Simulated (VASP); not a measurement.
# Pt (Im-3m) in VASP: a series of runs

Runs on Pt. Level: r2SCAN. Tasks: single point.

Everything below comes from runs of VASP 6.6.1. Logs are shortened: lines on timing, memory, paths and dates and some standing lists are left out, and cuts for length are marked.

### 1 The cell of the first run

Symmetry: Im-3m, No. 229, cubic system. Conventional cell: a = 3.114 Å, b = 3.114 Å, c = 3.114 Å, α = 90.00°, β = 90.00°, γ = 90.00°. Pt (site symmetry m-3m) has 14 Pt at 2.70 to 3.11 Å within 3.6 Å.

This isn't the form of Pt at room conditions, which is fcc.

### 2 Single point, r2SCAN

Contents of POSCAR:

```
Pt
1.0
   -1.5570610896      1.5570610896      1.5570610896
    1.5570610896     -1.5570610896      1.5570610896
    1.5570610896      1.5570610896     -1.5570610896
Pt
1
Direct
    0.0000000000      0.0000000000      0.0000000000
```

Contents of INCAR.step1:

```
SYSTEM = Pt
  ALGO = Normal
  EDIFF = 1E-5
  ENCUT = 550
  GGA = PE
  GGA_COMPAT = .FALSE.
  ISMEAR = 0
  LASPH = .TRUE.
  LCHARG = .FALSE.
  LREAL = .FALSE.
  LWAVE = .TRUE.
  NBANDS = 11
  NELM = 120
  PREC = Accurate
  SIGMA = 0.1
```

Contents of INCAR.step2:

```
SYSTEM = Pt
  ALGO = Normal
  EDIFF = 1E-6
  ENCUT = 550
  GGA_COMPAT = .FALSE.
  ISIF = 2
  ISMEAR = 0
  ISTART = 1
  LASPH = .TRUE.
  LCHARG = .FALSE.
  LMIXTAU = .TRUE.
  LREAL = .FALSE.
  LWAVE = .FALSE.
  METAGGA = R2SCAN
  NBANDS = 11
  NELM = 120
  PREC = Accurate
  SIGMA = 0.1
```

Contents of KPOINTS:

```
k-points
0
G
  8 8 8
  0 0 0
```

Potentials or basis: VASP PAW PBE potentials, release 64 (Pt).

The run is started by

```bash
$ cat potpaw_PBE.64/Pt/POTCAR > POTCAR
$ cp INCAR.step1 INCAR
$ mpirun -np 1 vasp_std > vasp.out
$ cp INCAR.step2 INCAR
$ mpirun -np 1 vasp_std > vasp.out
```

OUTCAR:

```text
SYSTEM = Pt
   EDIFF = 1E-6
   ENCUT = 550
   ISIF = 2
   ISMEAR = 0
   ISTART = 1
   LASPH = .TRUE.
   LREAL = .FALSE.
   METAGGA = R2SCAN
   NELM = 120
   PREC = Accurate

 ion  position               nearest neighbor table
   1  0.000  0.000  0.000-

  LATTYP: Found a body centered cubic cell.
 ALAT       =     3.1141221792

  Lattice vectors:

 A1 = (  -1.5570610896,   1.5570610896,   1.5570610896)
 A2 = (   1.5570610896,  -1.5570610896,   1.5570610896)
 A3 = (   1.5570610896,   1.5570610896,  -1.5570610896)

Analysis of symmetry for initial positions (statically):
=====================================================================
 Subroutine PRICEL returns:
 Original cell was already a primitive cell.

 Routine SETGRP: Setting up the symmetry group for a
 body centered cubic supercell.

 Subroutine GETGRP returns: Found 48 space group operations
 (whereof 48 operations were pure point group operations)
 out of a pool of 48 trial point group operations.

The static configuration has the point symmetry O_h .

Analysis of symmetry for dynamics (positions and initial velocities):
=====================================================================
 Subroutine PRICEL returns:
 Original cell was already a primitive cell.

 Routine SETGRP: Setting up the symmetry group for a
 body centered cubic supercell.

 Subroutine GETGRP returns: Found 48 space group operations
 (whereof 48 operations were pure point group operations)
 out of a pool of 48 trial point group operations.

The dynamic configuration has the point symmetry O_h .

 Subroutine INISYM returns: Found 48 space group operations
 (whereof 48 operations are pure point group operations),
 and found     1 'primitive' translations

----------------------------------------------------------------------------------------

                                     Primitive cell

  volume of cell :      15.1000

  direct lattice vectors                    reciprocal lattice vectors
    -1.557061090  1.557061090  1.557061090     0.000000000  0.321117780  0.321117780
     1.557061090 -1.557061090  1.557061090     0.321117780  0.000000000  0.321117780
     1.557061090  1.557061090 -1.557061090     0.321117780  0.321117780  0.000000000

  length of vectors
     2.696908918  2.696908918  2.696908918     0.454129119  0.454129119  0.454129119

  position of ions in fractional coordinates (direct lattice)
     0.000000000  0.000000000  0.000000000

  ion indices of the primitive-cell ions
   primitive index   ion index
                 1           1

----------------------------------------------------------------------------------------

 KPOINTS: k-points

Automatic generation of k-mesh.
 Grid dimensions read from file:
 generate k-points for:    8    8    8

 Generating k-lattice:

  Cartesian coordinates                     Fractional coordinates (reciprocal lattice)
     0.000000000  0.040139722  0.040139722     0.125000000  0.000000000  0.000000000
     0.040139722  0.000000000  0.040139722     0.000000000  0.125000000  0.000000000
     0.040139722  0.040139722  0.000000000     0.000000000  0.000000000  0.125000000

  Length of vectors
     0.056766140  0.056766140  0.056766140

  Shift w.r.t. Gamma in fractional coordinates (k-lattice)
     0.000000000  0.000000000  0.000000000

 Subroutine IBZKPT returns following result:
 ===========================================

 Found     29 irreducible k-points:

 Following reciprocal coordinates:
            Coordinates               Weight
  0.000000  0.000000  0.000000      1.000000
  0.125000  0.000000  0.000000     12.000000
  0.250000  0.000000  0.000000     12.000000
  0.375000  0.000000  0.000000     12.000000
  0.500000  0.000000  0.000000      6.000000
  0.125000  0.125000  0.000000     24.000000
[... 16 lines left out ...]
 -0.250000  0.250000  0.250000      6.000000
 -0.375000  0.375000  0.250000     24.000000
 [... further k-points ...]
   k-points           NKPTS =     29   k-points in BZ     NKDIM =     29   number of bands    NBANDS=     11
   number of dos      NEDOS =    301   number of ions     NIONS =      1
   total plane-waves  NPLWV =  13824
   dimension x,y,z NGX =    24 NGY =   24 NGZ =   24
   dimension x,y,z NGXF=    48 NGYF=   48 NGZF=   48
   ions per type =               1
   NGX,Y,Z   is equivalent  to a cutoff of  14.79, 14.79, 14.79 a.u.
   NGXF,Y,Z  is equivalent  to a cutoff of  29.59, 29.59, 29.59 a.u.
 SYSTEM =  Pt
   PREC   = accura    normal or accurate (medium, high low for compatibility)
   ISTART =      1    job   : 0-new  1-cont  2-samecut
   ICHARG =      0    charge: 1-file 2-atom 10-const
   ISPIN  =      1    spin polarized calculation?
   LNONCOLLINEAR =      F non collinear calculations
   LSORBIT =      F    spin-orbit coupling
   LASPH  =      T    aspherical Exc in radial PAW
   ENCUT  =  550.0 eV  40.42 Ry    6.36 a.u.   5.16  5.16  5.16*2*pi/ulx,y,z
   NELM   =    120;   NELMIN=  2; NELMDL=  0     # of ELM steps
   EDIFF  = 0.1E-05   stopping-criterion for ELM
   LREAL  =      F    real-space projection
   EDIFFG = 0.1E-04   stopping-criterion for IOM
   NSW    =      0    number of steps for IOM
   IBRION =     -1    ionic relax: 0-MD 1-quasi-New 2-CG
   NFREE  =      0    steps in history (QN), initial steepest desc. (CG)
   ISIF   =      2    stress and relaxation
   ISYM   =      2    0-nonsym 1-usesym 2-fastsym
   POTIM  = 0.5000    time-step for ionic-motion
   TEBEG  =    0.0;   TEEND  =   0.0 temperature during run
   PSTRESS=    0.0 pullay stress
   NELECT =      10.0000    total number of electrons
   NUPDOWN=      -1.0000    fix difference up-down
   EMIN   =  10.00;   EMAX   =-10.00  energy-range for DOS
   EFERMI =   0.00;   METHOD = LEGACY
   ISMEAR =     0;   SIGMA  =   0.10  broadening in eV -4-tet -1-fermi 0-gaus
   EFERMI_NEDOS =   21; number of points for ismear=-14 and -15
   IALGO  =     38    algorithm
   IMIX   =      4    mixing-type and parameters
     AMIX     =   0.40;   BMIX     =  1.00
     AMIX_MAG =   1.60;   BMIX_MAG =  1.00
  volume/ion in A,a.u.               =      15.10       101.90
  Fermi-wavevector in a.u.,A,eV,Ry     =   1.426973  2.696589 27.704901  2.036253
  Thomas-Fermi vector in A             =   2.547193
   LORBIT       =      0    0 simple, 1 ext, 2 COOP (PROOUT), +10 PAW based schemes
   METAGGA = R2SCAN    functional components
   LHFCALC =     F    Hartree Fock is set to
   AEXX    =    0.0000 exact exchange contribution
   IVDW    =     0    specifies the selected vdW correction
   LEPSILON=     F    determine dielectric tensor
   LRPA    =     F    only Hartree local field effects (RPA)
 non-spin polarized calculation
 Gauss-broadening in eV      SIGMA  =   0.10
  energy-cutoff  :      550.00
  volume of cell :       15.10
 maximum number of plane-waves:       466
 NGX is ok and might be reduce to    24

 number of electron      10.0000001 magnetization

 Free energy of the ion-electron system (eV)
  ---------------------------------------------------
  ext. energy  EPLUGINS =         0.00000000
  ---------------------------------------------------
  free energy    TOTEN  =       -51.32673471 eV

  energy without entropy =      -51.31189837  energy(sigma->0) =      -51.31931654

 E-fermi :  10.8709     XC(G=0): -14.5895

 val. band max:       10.8599745274   @ k =  -0.3750   0.3750   0.1250
 cond. band min:      10.8751945424   @ k =  -0.3750   0.5000   0.1250
 fundamental gap:      0.0152200150
 Fermi energy:        10.8708774828

 k-point     1 :       0.0000    0.0000    0.0000
  band No.  band energies     occupation
      1       0.5547      2.00000
      2       6.9370      2.00000
      3       6.9370      2.00000
      4       6.9370      2.00000
      5       9.6147      2.00000
      6       9.6147      2.00000
      7      28.8490      0.00000
      8      28.8490      0.00000
      9      28.8490      0.00000
     10      39.8567      0.00000
     11      39.8567      0.00000

 k-point     2 :       0.1250    0.0000    0.0000
  band No.  band energies     occupation
      1       1.2282      2.00000
      2       6.6737      2.00000
      3       6.9247      2.00000
      4       7.4956      2.00000
      5       9.3224      2.00000
      6       9.6351      2.00000
      7      29.0478      0.00000
      8      29.2085      0.00000
      9      29.8550      0.00000
     10      35.7693      0.00000
     11      36.1177      0.00000

 k-point     3 :       0.2500    0.0000    0.0000
  band No.  band energies     occupation
      1       2.8089      2.00000
      2       6.0883      2.00000
      3       6.9947      2.00000
      4       9.0291      2.00000
      5       9.1568      2.00000
      6       9.7262      2.00000
      7      26.4503      0.00000
      8      27.8389      0.00000
      9      32.5325      0.00000
     10      34.1099      0.00000
     11      35.0157      0.00000

 k-point     4 :       0.3750    0.0000    0.0000
  band No.  band energies     occupation
      1       3.5911      2.00000
      2       5.5602      2.00000
      3       8.6210      2.00000
      4       9.5631      2.00000
      5       9.8826      2.00000
      6      10.9794      0.12473
      7      21.0884      0.00000
      8      25.7197      0.00000
      9      29.7327      0.00000
     10      35.8784      0.00000
     11      36.3398      0.00000

 k-point     5 :       0.5000    0.0000    0.0000
  band No.  band energies     occupation
      1       3.5608      2.00000
      2       5.3553      2.00000
      3       9.4439      2.00000
      4       9.9694      2.00000
      5      11.0842      0.00255
      6      12.0074      0.00000
      7      17.8295      0.00000
      8      24.8513      0.00000
      9      27.8304      0.00000
     10      36.3087      0.00000
     11      37.6440      0.00000
[... 211 lines left out ...]
 k-point    21 :      -0.3750   -0.3750    0.1250
  band No.  band energies     occupation
      1       5.7603      2.00000
      2       5.8933      2.00000
      3       5.8933      2.00000
      4      10.1356      2.00000
      5      10.1356      2.00000
      6      17.5203      0.00000
      7      19.2782      0.00000
      8      19.2782      0.00000
      9      32.4052      0.00000
     10      32.5085      0.00000
     11      32.5085      0.00000

 k-point    22 :       0.2500    0.2500    0.2500
  band No.  band energies     occupation
      1       6.0831      2.00000
      2       6.0831      2.00000
      3       6.0831      2.00000
      4      10.0451      2.00000
      5      10.0451      2.00000
      6      16.0960      0.00000
      7      21.0031      0.00000
      8      21.0031      0.00000
      9      21.0031      0.00000
     10      40.5721      0.00000
     11      40.5721      0.00000

 k-point    23 :      -0.2500    0.2500    0.2500
  band No.  band energies     occupation
      1       4.6792      2.00000
      2       6.4207      2.00000
      3       7.7480      2.00000
      4       7.7480      2.00000
      5       8.9235      2.00000
      6      10.8032      1.66119
      7      26.4421      0.00000
      8      28.5813      0.00000
      9      28.5813      0.00000
     10      29.8222      0.00000
     11      38.5769      0.00000

 k-point    24 :      -0.3750    0.3750    0.2500
  band No.  band energies     occupation
      1       5.0969      2.00000
      2       5.6708      2.00000
      3       7.7580      2.00000
      4       8.4745      2.00000
      5      10.5979      1.99989
      6      12.6668      0.00000
      7      22.5045      0.00000
      8      25.4576      0.00000
      9      27.8507      0.00000
     10      31.0393      0.00000
     11      38.1144      0.00000

 [... further k-points ...]

------------------------ aborting loop because EDIFF is reached ----------------------------------------

  FORCE on cell =-STRESS in cart. coord.  units (eV):
  Direction    XX          YY          ZZ          XY          YZ          ZX
  --------------------------------------------------------------------------------------
  -------------------------------------------------------------------------------------
  Total        0.8827687      0.8827687      0.8827687      0.0000000      0.0000000      0.0000000
  in kB       93.6656995     93.6656995     93.6656995      0.0000000      0.0000000      0.0000000
  external PRESSURE =      93.6656995 kB  Pullay stress =       0.0000000 kB

 VOLUME and BASIS-vectors are now :
 -----------------------------------------------------------------------------
  energy-cutoff  :      550.00
  volume of cell :       15.10
      direct lattice vectors                 reciprocal lattice vectors
    -1.557061090  1.557061090  1.557061090     0.000000000  0.321117780  0.321117780
     1.557061090 -1.557061090  1.557061090     0.321117780  0.000000000  0.321117780
     1.557061090  1.557061090 -1.557061090     0.321117780  0.321117780  0.000000000

 POSITION                                       TOTAL-FORCE (eV/Angst)
 -----------------------------------------------------------------------------------
      0.00000      0.00000      0.00000        -0.000000     -0.000000      0.000000
 -----------------------------------------------------------------------------------
    total drift:                               -0.000000     -0.000000     -0.000000

  FREE ENERGIE OF THE ION-ELECTRON SYSTEM (eV)
  ---------------------------------------------------
  free  energy   TOTEN  =       -51.3267347121 eV

  energy  without entropy=      -51.3118983703  energy(sigma->0) =      -51.31931654
```

Run time: 30 s. Hardware: 1 thread of Intel Xeon 8481C, shared host; peak memory 0.14 GiB.

Results:

- Free energy: -51.3267 eV
- Pressure: 9.4 GPa
- Band gap on the k mesh: zero (bands 5 and 6 overlap by 2.30 eV)

Caveat: the cell stands under pressure; the PAW data sets were made with another functional, which shifts forces and pressure a little; spin-orbit coupling is left out, which moves the levels of the heavy elements.

(Continued in part 2 of 2.)
